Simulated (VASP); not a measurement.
# TmZnS3 (Pm-3m) in VASP: further runs, part 2 of 2

VASP 6.6.1.

### Step 3. Single point, PBE

This run uses another cell than the first one, of 23.94 Å³/atom.

INCAR

```
SYSTEM = TmZnS3
PREC = Accurate
ENCUT = 600
EDIFF = 1E-6
ISMEAR = 0
SIGMA = 0.1
LREAL = .FALSE.
LASPH = .TRUE.
NELM = 200
ALGO = Normal
ISIF = 2
LWAVE = .FALSE.
LCHARG = .TRUE.
GGA = PE
LELF = .TRUE.
LVHAR = .TRUE.
NBANDS = 34
GGA_COMPAT = .FALSE.
LMAXMIX = 6
```

KPOINTS

```
Automatic mesh
0
G
  4 4 4
  0 0 0
```

POSCAR

```
TmZnS3
1.0
    4.9282466900      0.0000000000      0.0000000000
    0.0000000000      4.9282466900      0.0000000000
    0.0000000000      0.0000000000      4.9282466900
Tm Zn S
1 1 3
Direct
    0.0000000000      0.0000000000      0.0000000000
    0.5000000000      0.5000000000      0.5000000000
    0.0000000000      0.5000000000      0.5000000000
    0.5000000000      0.5000000000      0.0000000000
    0.5000000000      0.0000000000      0.5000000000
```

Potentials or basis: VASP PAW PBE potentials, release 64 (Tm, Zn, S).

On the command line:

```bash
> cat potpaw_PBE.64/Tm/POTCAR potpaw_PBE.64/Zn/POTCAR potpaw_PBE.64/S/POTCAR > POTCAR
> mpirun -np 1 vasp_std > vasp.out
```

OUTCAR:

```text
SYSTEM = TmZnS3
   PREC = Accurate
   ENCUT = 600
   EDIFF = 1E-6
   ISMEAR = 0
   LREAL = .FALSE.
   LASPH = .TRUE.
   NELM = 200
   ISIF = 2
   GGA = PE

 ion  position               nearest neighbor table
   1  0.000  0.000  0.000-
   2  0.500  0.500  0.500-   3 2.46   4 2.46   5 2.46   4 2.46   5 2.46   3 2.46
   3  0.000  0.500  0.500-   2 2.46   2 2.46
   4  0.500  0.500  0.000-   2 2.46   2 2.46
   5  0.500  0.000  0.500-   2 2.46   2 2.46

  LATTYP: Found a simple cubic cell.
[... 555 lines left out ...]
  --------------------------------------------------------------------------------------
  -------------------------------------------------------------------------------------
  Total       -4.7602712     -4.7602712     -4.7602712      0.0000000     -0.0000000      0.0000000
  in kB      -63.7184147    -63.7184147    -63.7184147      0.0000000     -0.0000000      0.0000000
  external PRESSURE =     -63.7184147 kB  Pullay stress =       0.0000000 kB

 VOLUME and BASIS-vectors are now :
 -----------------------------------------------------------------------------
  energy-cutoff  :      600.00
  volume of cell :      119.70
      direct lattice vectors                 reciprocal lattice vectors
     4.928246690  0.000000000  0.000000000     0.202911920  0.000000000  0.000000000
     0.000000000  4.928246690  0.000000000     0.000000000  0.202911920  0.000000000
     0.000000000  0.000000000  4.928246690     0.000000000  0.000000000  0.202911920

 POSITION                                       TOTAL-FORCE (eV/Angst)
 -----------------------------------------------------------------------------------
      0.00000      0.00000      0.00000         0.000000      0.000000      0.000000
      2.46412      2.46412      2.46412         0.000000      0.000000      0.000000
      0.00000      2.46412      2.46412         0.000000      0.000000      0.000000
      2.46412      2.46412      0.00000         0.000000      0.000000      0.000000
      2.46412      0.00000      2.46412         0.000000      0.000000      0.000000
 -----------------------------------------------------------------------------------
    total drift:                               -0.000000      0.000000     -0.000000

  FREE ENERGIE OF THE ION-ELECTRON SYSTEM (eV)
  ---------------------------------------------------
  free  energy   TOTEN  =       -19.5800496600 eV

  energy  without entropy=      -19.4498542605  energy(sigma->0) =      -19.51495196
```

Wall time 2.9 min (1 thread of AMD EPYC 9R45 (Zen 5), shared host); peak memory 0.25 GiB.

Results:

```
Free energy            : -19.5800 eV
Pressure               : -6.4 GPa
Band gap on the k mesh : zero (an odd number of electrons rules out a gap without spin polarisation)
```

Levels at points of the mesh, in eV from the Fermi level:
```tsv
k point	band 24	band 25	band 26	band 27	band 28	band 29
(0.00, 0.00, 0.00)	-0.08	-0.08	0.00	0.00	0.00	0.44
(0.50, 0.00, 0.00)	-0.13	-0.13	-0.13	-0.09	-0.09	3.70
(0.50, 0.50, 0.00)	-0.13	-0.11	-0.11	0.31	0.50	3.74
(0.50, 0.50, 0.50)	0.53	0.53	0.53	0.53	0.53	1.93
```

Caveat: the cell stands under tension; spin-orbit coupling is left out, which moves the levels of the heavy elements; the run has no spin polarisation; semilocal functionals describe open f shells poorly, which spoils levels, moments and volumes.

### Step 4. Single point, PBE

This run uses another cell than the first one, of 19.95 Å³/atom.

INCAR

```
PREC     = Accurate       # precision mode
ENCUT    = 600            # plane-wave cutoff, eV
EDIFF    = 1E-6           # SCF threshold, eV
ISMEAR   = 0              # smearing method
SIGMA    = 0.1            # smearing width, eV
LREAL    = False          # projectors in reciprocal space
LASPH    = True           # aspherical terms in the spheres
NELM     = 200            # most SCF steps
ALGO     = Normal         # electronic algorithm
ISIF     = 2              # what is computed and relaxed
LWAVE    = False          # write WAVECAR
LCHARG   = False          # write CHGCAR
GGA      = PE             # functional
NBANDS   = 34             # bands
GGA_COMPAT= False        
LMAXMIX  = 6              # l up to which the mixer works
```

KPOINTS

```
regular mesh
0
Gamma
  8 8 8
```

POSCAR, as its differences from that of step 3:

```diff
@@ -2,5 +2,5 @@
 1.0
-    4.9282466900      0.0000000000      0.0000000000
-    0.0000000000      4.9282466900      0.0000000000
-    0.0000000000      0.0000000000      4.9282466900
+    4.6378662061      0.0000000000      0.0000000000
+    0.0000000000      4.6378662061      0.0000000000
+    0.0000000000      0.0000000000      4.6378662061
 Tm Zn S
```

On the command line:

```bash
> cat potpaw_PBE.64/Tm/POTCAR potpaw_PBE.64/Zn/POTCAR potpaw_PBE.64/S/POTCAR > POTCAR
> mpirun -np 1 vasp_std > vasp.out
```

It took 5.2 min on 1 thread of AMD EPYC 9R45 (Zen 5), shared host; peak memory 0.31 GiB.

Results (log left out):

```yaml
Free_energy: -19.9511 eV
Pressure: 3.1 GPa
Band_gap_on_the_k_mesh: zero (an odd number of electrons rules out a gap without spin polarisation)
```

Levels at points of the mesh, in eV from the Fermi level:
```tsv
k point	band 24	band 25	band 26	band 27	band 28	band 29	band 30	band 31
(0.00, 0.00, 0.00)	-0.08	-0.08	0.03	0.03	0.03	0.24	2.73	2.73
(0.50, 0.00, 0.00)	-0.15	-0.15	-0.14	-0.08	-0.08	3.85	3.89	4.44
(0.50, 0.50, 0.00)	-0.14	-0.11	-0.11	0.32	0.71	3.91	4.34	5.86
(0.50, 0.50, 0.50)	0.66	0.66	0.66	0.77	0.77	1.91	4.20	4.20
```

Caveat: the cell stands under pressure; spin-orbit coupling is left out, which moves the levels of the heavy elements; the run has no spin polarisation; semilocal functionals describe open f shells poorly, which spoils levels, moments and volumes. Spin polarisation is off, so any magnetic state and its effect on volume and gap are missing.

### Step 5. Relaxation of cell and atoms, PBE

INCAR

```
ALGO = Normal
EDIFF = 1E-7
EDIFFG = -0.01
ENCUT = 600
GGA = PE
GGA_COMPAT = False
IBRION = 2
ISIF = 3
ISMEAR = 0
LASPH = True
LCHARG = False
LMAXMIX = 6
LREAL = False
LWAVE = False
NELM = 200
NELMIN = 4
NSW = 100
PREC = Accurate
SIGMA = 0.1
```

KPOINTS

```
k-points
0
Gamma
  8 8 8
```

POSCAR, as its differences from that of step 4:

```diff
@@ -2,5 +2,5 @@
 1.0
-    4.6378662061      0.0000000000      0.0000000000
-    0.0000000000      4.6378662061      0.0000000000
-    0.0000000000      0.0000000000      4.6378662061
+    4.6433296285      0.0000000000      0.0000000000
+    0.0000000000      4.6433296285      0.0000000000
+    0.0000000000      0.0000000000      4.6433296285
 Tm Zn S
```

On the command line:

```bash
> cat potpaw_PBE.64/Tm/POTCAR potpaw_PBE.64/Zn/POTCAR potpaw_PBE.64/S/POTCAR > POTCAR
> mpirun -np 1 vasp_std > vasp.out
```

Run time: 21 min. Hardware: 1 thread of AMD EPYC 9R45 (Zen 5), shared host; peak memory 0.32 GiB.

It converged, with:

```yaml
Free_energy: -19.9828 eV
Relaxed_volume: 20.66 Å³/atom
Relaxed_cell: a = 4.692 Å, b = 4.692 Å, c = 4.692 Å, α = 90.00°, β = 90.00°, γ = 90.00°
Space_group_after_relaxing_to_0.1_Å: Pm-3m (No. 221)
Energy_gained_by_relaxing: 5.2 meV/atom
Ionic_steps: 4
Pressure_after_relaxing: 0.0 GPa
Band_gap_on_the_k_mesh: zero (an odd number of electrons rules out a gap without spin polarisation)
```

Step by step:
```csv
step,energy change (eV),largest force (eV/Å),pressure (GPa),volume (Å³)
1,0.0000,0.0000,2.80,100.11
2,-0.0212,0.0000,-1.35,105.26
3,-0.0261,0.0000,-0.16,103.48
4,-0.0259,0.0000,0.05,103.29
```

Final structure:
```
Tm Zn S
1.0
     4.69197    0.00000    0.00000
     0.00000    4.69197    0.00000
     0.00000    0.00000    4.69197
Tm Zn S
1 1 3
Direct
  0.00000 0.00000 0.00000
  0.50000 0.50000 0.50000
  0.00000 0.50000 0.50000
  0.50000 0.50000 0.00000
  0.50000 0.00000 0.50000
```

Levels at points of the mesh, in eV from the Fermi level:
```csv
k point,band 24,band 25,band 26,band 27,band 28,band 29,band 30,band 31
"(0.00, 0.00, 0.00)",-0.08,-0.08,0.02,0.02,0.02,0.28,2.79,2.79
"(0.50, 0.00, 0.00)",-0.14,-0.14,-0.14,-0.08,-0.08,3.84,3.91,4.37
"(0.50, 0.50, 0.00)",-0.14,-0.11,-0.11,0.32,0.65,3.89,4.31,5.76
"(0.50, 0.50, 0.50)",0.63,0.63,0.63,0.71,0.71,1.92,4.15,4.15
```

Caveat: spin-orbit coupling is left out, which moves the levels of the heavy elements; the run has no spin polarisation; semilocal functionals describe open f shells poorly, which spoils levels, moments and volumes.

### Step 6. Overview

| task | cell | k mesh | gap on the mesh (eV) | pressure (GPa) |
| --- | --- | --- | --- | --- |
| single point | a = 4.643 Å, 5 atoms | 4 × 4 × 4 | none | 4.3 |
| single point | a = 4.928 Å, 5 atoms | 4 × 4 × 4 | none | -6.4 |
| single point | a = 4.638 Å, 5 atoms | 8 × 8 × 8 | none | 3.1 |
| relaxation of cell and atoms | relaxed from a = 4.643 Å, 5 atoms | 8 × 8 × 8 | none | 0.0 |

Alike in all rows: level PBE; potentials or basis VASP PAW PBE potentials, release 64 (Tm, Zn, S); no spin polarisation; cutoff (eV) 600; smearing gaussian 0.1 eV.

Caveats: spin-orbit coupling is left out, which moves the levels of the heavy elements; the run has no spin polarisation; semilocal functionals describe open f shells poorly, which spoils levels, moments and volumes; the cell stands under pressure (at least some runs); the cell stands under tension (at least some runs).

Total energies depend on the potentials used, so only differences within one code and one set of settings carry meaning.
